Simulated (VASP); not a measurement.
# Ca4As3 (P-62m) in VASP: notebook, part 2 of 2

VASP 6.6.1. The steps go on from the part before.

## Step 4: Single point, PBE

This run uses another cell than the first one, of 28.26 Å³/atom.

INCAR reads:

```
PREC = Accurate
ENCUT = 520
EDIFF = 1E-6
ISMEAR = 0
SIGMA = 0.1
LREAL = F
LASPH = T
NELM = 100
ALGO = Normal
ISIF = 2
LWAVE = F
LCHARG = F
GGA = PE
NBANDS = 36
```

KPOINTS reads:

```
Automatic mesh
0
Gamma
  3 3 4
```

POSCAR reads:

```
Ca4As3
1.0
    5.7932081600      0.0000000000      0.0000000000
   -2.8966040800      5.0170654400      0.0000000000
    0.0000000000      0.0000000000      6.8052174100
Ca As
4 3
Direct
    0.3333333300      0.6666666700      0.7771939700
    0.3333333300      0.6666666700      0.2228060300
    0.6666666700      0.3333333300      0.2228060300
    0.6666666700      0.3333333300      0.7771939700
    0.6558253200      0.0000000000      0.0000000000
    0.0000000000      0.6558253200      0.0000000000
    0.3441746800      0.3441746800      0.0000000000
```

Potentials or basis: VASP PAW PBE potentials, release 64 (Ca_sv, As).

Command:

```
cat potpaw_PBE.64/Ca_sv/POTCAR potpaw_PBE.64/As/POTCAR > POTCAR
mpirun -np 1 vasp_std > vasp.out
```

OUTCAR:

```text
PREC = Accurate
   ENCUT = 520
   EDIFF = 1E-6
   ISMEAR = 0
   LREAL = F
   LASPH = T
   NELM = 100
   ISIF = 2
   GGA = PE

 ion  position               nearest neighbor table
   1  0.333  0.667  0.777-   6 2.43   5 2.43   7 2.43   2 3.03
   2  0.333  0.667  0.223-   6 2.43   5 2.43   7 2.43   1 3.03
   3  0.667  0.333  0.223-   5 2.43   6 2.43   7 2.43   4 3.03
   4  0.667  0.333  0.777-   5 2.43   6 2.43   7 2.43   3 3.03
   5  0.656  0.000  0.000-   3 2.43   4 2.43   1 2.43   2 2.43
   6  0.000  0.656  0.000-   1 2.43   2 2.43   3 2.43   4 2.43
   7  0.344  0.344  0.000-   3 2.43   4 2.43   1 2.43   2 2.43

  LATTYP: Found a hexagonal cell.
 ALAT       =     5.7932081600
 C/A-ratio  =     1.1746889154

  Lattice vectors:

 A1 = (   5.7932081600,   0.0000000000,   0.0000000000)
 A2 = (  -2.8966040800,   5.0170654400,   0.0000000000)
 A3 = (   0.0000000000,   0.0000000000,   6.8052174100)

Analysis of symmetry for initial positions (statically):
=====================================================================
 Subroutine PRICEL returns:
 Original cell was already a primitive cell.

 Routine SETGRP: Setting up the symmetry group for a
 hexagonal supercell.

 Subroutine GETGRP returns: Found 12 space group operations
 (whereof 12 operations were pure point group operations)
 out of a pool of 24 trial point group operations.

The static configuration has the point symmetry D_3h.

Analysis of symmetry for dynamics (positions and initial velocities):
=====================================================================
 Subroutine PRICEL returns:
 Original cell was already a primitive cell.

 Routine SETGRP: Setting up the symmetry group for a
 hexagonal supercell.

 Subroutine GETGRP returns: Found 12 space group operations
 (whereof 12 operations were pure point group operations)
 out of a pool of 24 trial point group operations.

The dynamic configuration has the point symmetry D_3h.

 Subroutine INISYM returns: Found 12 space group operations
 (whereof 12 operations are pure point group operations),
 and found     1 'primitive' translations

----------------------------------------------------------------------------------------

                                     Primitive cell

  volume of cell :     197.7930

  direct lattice vectors                    reciprocal lattice vectors
     5.793208160  0.000000000  0.000000000     0.172615928  0.099659852  0.000000000
    -2.896604080  5.017065440  0.000000000     0.000000000  0.199319704  0.000000000
     0.000000000  0.000000000  6.805217410     0.000000000  0.000000000  0.146946077

  length of vectors
     5.793208160  5.793208163  6.805217410     0.199319704  0.199319704  0.146946077

  position of ions in fractional coordinates (direct lattice)
     0.333333330  0.666666670  0.777193970
     0.333333330  0.666666670  0.222806030
     0.666666670  0.333333330  0.222806030
     0.666666670  0.333333330  0.777193970
     0.655825320  0.000000000  0.000000000
     0.000000000  0.655825320  0.000000000
     0.344174680  0.344174680  0.000000000

  ion indices of the primitive-cell ions
   primitive index   ion index
                 1           1
[... 35 lines left out ...]
  0.000000  0.000000  0.000000      1.000000
  0.333333  0.000000  0.000000      6.000000
  0.333333  0.333333  0.000000      2.000000
  0.000000  0.000000  0.250000      2.000000
  0.333333  0.000000  0.250000     12.000000
  0.333333  0.333333  0.250000      4.000000
  0.000000  0.000000  0.500000      1.000000
  0.333333  0.000000  0.500000      6.000000
  0.333333  0.333333  0.500000      2.000000
   k-points           NKPTS =      9   k-points in BZ     NKDIM =      9   number of bands    NBANDS=     36
   number of dos      NEDOS =    301   number of ions     NIONS =      7
   total plane-waves  NPLWV = 124416
   dimension x,y,z NGX =    48 NGY =   48 NGZ =   54
   dimension x,y,z NGXF=    96 NGYF=   96 NGZF=  108
   ions per type =               4   3
   NGX,Y,Z   is equivalent  to a cutoff of  13.77, 13.77, 13.19 a.u.
   NGXF,Y,Z  is equivalent  to a cutoff of  27.55, 27.55, 26.38 a.u.
 SYSTEM =  unknown system
   PREC   = accura    normal or accurate (medium, high low for compatibility)
   ISTART =      0    job   : 0-new  1-cont  2-samecut
   ICHARG =      2    charge: 1-file 2-atom 10-const
   ISPIN  =      1    spin polarized calculation?
   LNONCOLLINEAR =      F non collinear calculations
   LSORBIT =      F    spin-orbit coupling
   LASPH  =      T    aspherical Exc in radial PAW
   ENCUT  =  520.0 eV  38.22 Ry    6.18 a.u.  10.77 10.77 12.65*2*pi/ulx,y,z
   NELM   =    100;   NELMIN=  2; NELMDL= -5     # of ELM steps
   EDIFF  = 0.1E-05   stopping-criterion for ELM
   LREAL  =      F    real-space projection
   EDIFFG = 0.1E-04   stopping-criterion for IOM
   NSW    =      0    number of steps for IOM
   IBRION =     -1    ionic relax: 0-MD 1-quasi-New 2-CG
   NFREE  =      0    steps in history (QN), initial steepest desc. (CG)
   ISIF   =      2    stress and relaxation
   ISYM   =      2    0-nonsym 1-usesym 2-fastsym
   POTIM  = 0.5000    time-step for ionic-motion
   TEBEG  =    0.0;   TEEND  =   0.0 temperature during run
   PSTRESS=    0.0 pullay stress
   NELECT =      55.0000    total number of electrons
   NUPDOWN=      -1.0000    fix difference up-down
   EMIN   =  10.00;   EMAX   =-10.00  energy-range for DOS
   EFERMI =   0.00;   METHOD = LEGACY
   ISMEAR =     0;   SIGMA  =   0.10  broadening in eV -4-tet -1-fermi 0-gaus
   EFERMI_NEDOS =   21; number of points for ismear=-14 and -15
   IALGO  =     38    algorithm
   IMIX   =      4    mixing-type and parameters
     AMIX     =   0.40;   BMIX     =  1.00
     AMIX_MAG =   1.60;   BMIX_MAG =  1.00
  volume/ion in A,a.u.               =      28.26       190.68
  Fermi-wavevector in a.u.,A,eV,Ry     =   1.068543  2.019254 15.534923  1.141785
  Thomas-Fermi vector in A             =   2.204195
   LORBIT       =      0    0 simple, 1 ext, 2 COOP (PROOUT), +10 PAW based schemes
   GGA     = PE    functional components
   LHFCALC =     F    Hartree Fock is set to
   AEXX    =    0.0000 exact exchange contribution
   IVDW    =     0    specifies the selected vdW correction
   LEPSILON=     F    determine dielectric tensor
   LRPA    =     F    only Hartree local field effects (RPA)
 non-spin polarized calculation
 Gauss-broadening in eV      SIGMA  =   0.10
  energy-cutoff  :      520.00
  volume of cell :      197.79
 maximum number of plane-waves:      5365
 NGX is ok and might be reduce to    48

 number of electron      54.9999999 magnetization

 Free energy of the ion-electron system (eV)
  ---------------------------------------------------
  ext. energy  EPLUGINS =         0.00000000
  ---------------------------------------------------
  free energy    TOTEN  =       -15.47458072 eV

  energy without entropy =      -15.45278732  energy(sigma->0) =      -15.46368402

 E-fermi :   2.9912     XC(G=0):  -8.3800

 val. band max:        2.8880928688   @ k =   0.0000   0.0000   0.5000
 cond. band min:       2.9980630785   @ k =   0.3333   0.3333   0.2500
 fundamental gap:      0.1099702096
 Fermi energy:         2.9911697547

 k-point     1 :       0.0000    0.0000    0.0000
  band No.  band energies     occupation
      1     -37.2031      2.00000
      2     -37.1345      2.00000
      3     -37.1263      2.00000
      4     -37.0636      2.00000
      5     -18.8966      2.00000
      6     -18.6881      2.00000
[... 340 lines left out ...]
     35       5.5299      0.00000
     36       6.2151      0.00000

------------------------ aborting loop because EDIFF is reached ----------------------------------------

  FORCE on cell =-STRESS in cart. coord.  units (eV):
  Direction    XX          YY          ZZ          XY          YZ          ZX
  --------------------------------------------------------------------------------------
  -------------------------------------------------------------------------------------
  Total       31.3136947     31.3136947     40.6448446      0.0000000      0.0000000      0.0000000
  in kB      253.6494885    253.6494889    329.2343547      0.0000000      0.0000000      0.0000000
  external PRESSURE =     278.8444441 kB  Pullay stress =       0.0000000 kB

 VOLUME and BASIS-vectors are now :
 -----------------------------------------------------------------------------
  energy-cutoff  :      520.00
  volume of cell :      197.79
      direct lattice vectors                 reciprocal lattice vectors
     5.793208160  0.000000000  0.000000000     0.172615928  0.099659852  0.000000000
    -2.896604080  5.017065440  0.000000000     0.000000000  0.199319704  0.000000000
     0.000000000  0.000000000  6.805217410     0.000000000  0.000000000  0.146946077

 POSITION                                       TOTAL-FORCE (eV/Angst)
 -----------------------------------------------------------------------------------
     -0.00000      3.34471      5.28897        -0.000000      0.000000     -6.085606
     -0.00000      3.34471      1.51624        -0.000000     -0.000000      6.085606
      2.89660      1.67236      1.51624        -0.000000      0.000000      6.085606
      2.89660      1.67236      5.28897        -0.000000      0.000000     -6.085606
      3.79933      0.00000      0.00000         4.824612      0.000000     -0.000000
     -1.89967      3.29032      0.00000        -2.412306      4.178236     -0.000000
      0.99694      1.72675      0.00000        -2.412306     -4.178236     -0.000000
 -----------------------------------------------------------------------------------
    total drift:                                0.000000      0.000000     -0.000000

  FREE ENERGIE OF THE ION-ELECTRON SYSTEM (eV)
  ---------------------------------------------------
  free  energy   TOTEN  =       -15.4745807181 eV

  energy  without entropy=      -15.4527873207  energy(sigma->0) =      -15.46368402
```

Run time: 44 s. Hardware: 1 thread of Intel Xeon 6975P-C (Granite Rapids), shared host; peak memory 0.35 GiB.

What came out:

| Property | Result |
| --- | --- |
| Free energy | -15.4746 eV |
| Pressure | 27.9 GPa |
| Largest force | 6.086 eV/Å |
| Band gap on the k mesh | zero (an odd number of electrons rules out a gap without spin polarisation) |

Forces on the atoms (eV/Å):
```
Ca   0.000  0.000 -6.086
Ca   0.000  0.000  6.086
Ca   0.000  0.000  6.086
Ca   0.000  0.000 -6.086
As   4.825  0.000  0.000
As  -2.412  4.178  0.000
As  -2.412 -4.178  0.000
```

Stress tensor (GPa, compression positive):
```
25.36  0.00  0.00
 0.00 25.36  0.00
 0.00  0.00 32.92
```

Caveat: the k points lie up to 0.42 Å⁻¹ apart, too coarse for converged energies and pressures of a metal; an odd number of electrons without spin polarisation forces a metal; a magnetic or distorted state may lie lower.

## Step 5: Summary

```csv
task,cell,k mesh,cutoff (eV),gap on the mesh (eV),pressure (GPa),largest force (eV/Å)
single point,"a = 6.294, b = 6.294, c = 7.534 Å, angles 90.0, 90.0, 120.0°, 7 atoms, atomic positions A",6 × 6 × 6,520,none,0.1,0.02
relaxation of cell and atoms,"relaxed from a = 6.289, b = 6.289, c = 7.526 Å, angles 90.0, 90.0, 120.0°, 7 atoms, atomic positions B",6 × 6 × 6,600,none,0.0,0.01
single point,"a = 5.793, b = 5.793, c = 6.805 Å, angles 90.0, 90.0, 120.0°, 7 atoms, atomic positions C",3 × 3 × 4,520,none,27.9,6.09
```

Alike in all rows: level PBE; potentials or basis VASP PAW PBE potentials, release 64 (Ca_sv, As); no spin polarisation; smearing gaussian 0.1 eV.

Caveats: some runs use coarse meshes; an odd number of electrons without spin polarisation forces a metal; a magnetic or distorted state may lie lower.

Absolute energies hang on the potentials; compare differences alone.

The gap in the log of VASP goes by the Fermi energy; the results here count the filled bands.